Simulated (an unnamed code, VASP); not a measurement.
## InSb3: VASP beside the unnamed code

```
In Sb
1.0
     4.68190    0.00000    0.00000
     0.00000    4.68190    0.00000
     0.00000    0.00000    4.68190
In Sb
1 3
Direct
  0.00000 0.00000 0.00000
  0.50000 0.00000 0.50000
  0.00000 0.50000 0.50000
  0.50000 0.50000 0.00000
```

Alike in both runs: task single point; functional PBE; k mesh 10 × 10 × 10; occupations gaussian, width 0.15 eV; no spin polarisation.

|  | VASP | unnamed code |
| --- | --- | --- |
| version | VASP 6.6.1 | unnamed code |
| potentials or method | VASP PAW PBE potentials, release 64 (In_d, Sb) | scalar-relativistic, plane waves, PAW |
| plane-wave cutoff (eV) | 520 | 420 |
| valence electrons in the cell | 28 | 58 |

VASP gave:

```
gap on the k mesh at the Fermi level (eV) : none
pressure (GPa)                            : 5.1
```

Which values does the unnamed code return?

gap on the k mesh at the Fermi level (eV): none; pressure (GPa): 5.2.

A gap of «none» marks a metal or a gap that the smearing closes. VASP's potentials hold 28 valence electrons a cell and the unnamed code's 58, so a difference there can come from the potentials and not from the codes.

Spin-orbit coupling is off throughout.

Run times:

|  | VASP | unnamed code |
| --- | --- | --- |
| wall time | not given | 12 s |
| run on | 1 core | 2 threads |
| processor | Intel Xeon 6975P-C (Granite Rapids) | Arm Neoverse N1 |
| launch command | `mpirun -np 1 vasp_std > vasp.out` | `dft run input.yaml --threads 2 --pin off --max-ram 4096MiB --backend cpu --events-out ev --progress --plain --runs-dir out` |

Each time is that of a single run on a host shared with other jobs, which can slow it. A run may also have computed things that aren't shown. The unnamed code was a development build. These times show the scale of the cost.
